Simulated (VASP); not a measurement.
PrScO:

```
CELL_PARAMETERS angstrom
3.51887 0.00000 0.00000
0.00000 3.70523 0.00000
0.00000 0.00000 4.36080
ATOMIC_POSITIONS crystal
Pr 0.00000 0.00000 0.50000
Sc 0.50000 0.50000 0.00000
O 0.50000 0.50000 0.50000
```

The cell was built from a structure type or drawn by symmetry, and may not be a known phase.

```yaml
Program: VASP 6.6.1
Task: relaxation of cell and atoms
Functional: PBE
Potentials_or_basis: VASP PAW PBE potentials, release 64 (Pr_3, Sc_sv, O), 4f in core
Cutoff: 600 eV
k_mesh: 6 × 6 × 4
Occupations: gaussian, width 0.1 eV
Spin: no spin polarisation
```

At the start: pressure 2.0 GPa; volume 18.95 Å³/atom.

**Question.** How do energy, volume and symmetry change on relaxing?

**Answer.** Over 6 steps the energy falls by 24.7 meV/atom and the volume is 19.55 Å³/atom (+3.2 %); space group Pmmm (No. 47, to 0.1 Å) before, P4/mmm (No. 123, to 0.1 Å).

Step by step:
| step | energy change (eV) | largest force (eV/Å) | pressure (GPa) | volume (Å³) |
| --- | --- | --- | --- | --- |
| 1 | 0.0000 | 0.0000 | 2.04 | 56.86 |
| 2 | -0.0665 | 0.0000 | -0.54 | 58.82 |
| 3 | -0.0692 | 0.0000 | -1.06 | 59.35 |
| 4 | -0.0721 | 0.0000 | 0.67 | 58.39 |
| 5 | -0.0730 | 0.0000 | 0.10 | 58.69 |
| 6 | -0.0742 | 0.0000 | 0.04 | 58.66 |

Final structure:
```
Pr Sc O
1.0
     3.70581    0.00000    0.00000
     0.00000    3.71988    0.00000
     0.00000    0.00000    4.25548
Pr Sc O
1 1 1
Direct
  0.00000 0.00000 0.50000
  0.50000 0.50000 0.00000
  0.50000 0.50000 0.50000
```

Caveat: the k points lie up to 0.37 Å⁻¹ apart in the final cell, too coarse for converged energies and pressures of a metal; the run has no spin polarisation.

The PBE cell relaxation behind this (3 atoms in its input) took 2.3 min of wall time on one MPI rank of Intel Xeon Platinum 8488C (Sapphire Rapids). Launch command: `mpirun -np 1 vasp_std > vasp.out`. The host was shared with other jobs.
